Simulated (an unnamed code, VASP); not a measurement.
# TeO4 in VASP and in the unnamed code

```xyz
10
Lattice="5.1332 0.0000 0.0000 0.0000 5.1332 0.0000 0.0000 0.0000 4.7388" Properties=species:S:1:pos:R:3 pbc="T T T"
Te    0.0000    0.0000    0.0000
Te    2.5666    2.5666    2.3694
O     2.5666    0.0000    3.5541
O     2.5666    0.0000    1.1847
O     0.0000    2.5666    3.5541
O     0.0000    2.5666    1.1847
O     1.2833    3.8499    3.5541
O     3.8499    1.2833    3.5541
O     3.8499    3.8499    1.1847
O     1.2833    1.2833    1.1847
```

Alike in both runs: functional PBE; k mesh 3 × 3 × 3; occupations gaussian, width 0.2 eV; no spin polarisation.

The unnamed code relaxed the structure, and its values are those at the end. VASP's run is a single point on that final structure, the one shown.

```csv
,VASP,unnamed code
version,VASP 6.6.1,unnamed code
potentials or method,"VASP PAW PBE potentials, release 64 (Te, O)","scalar-relativistic, plane waves, PAW"
plane-wave cutoff (eV),600,420
valence electrons in the cell,60,80
```

```tsv
	VASP	unnamed code	unnamed code less VASP
gap on the k mesh at the Fermi level (eV)	none	none	-
pressure (GPa)	-0.7	0.0	+0.65
```

A gap of «none» marks a metal or a gap that the smearing closes. VASP's potentials hold 60 valence electrons a cell and the unnamed code's 80, so a difference there can come from the potentials and not from the codes.

The k mesh is coarse, so the values compare programs but aren't converged. Spin-orbit coupling is off throughout.

Cost of the runs:

|  | VASP | unnamed code |
| --- | --- | --- |
| wall time | not given | 21 s |
| run on | 1 core | 1 thread |
| processor | Intel Xeon 8259CL | AMD EPYC 7R43 (Zen 3) |
| launch command | `mpirun -np 1 vasp_std > vasp.out` | `dft run input.yaml --threads 1 --pin off --max-ram 2560MiB --backend cpu --events-out ev --progress --plain --runs-dir out` |

Each run was timed once on a shared host, so it is rough. The unnamed code's time covers its whole relaxation, of 7 steps. The unnamed code was a development build. These times show the scale of the cost.
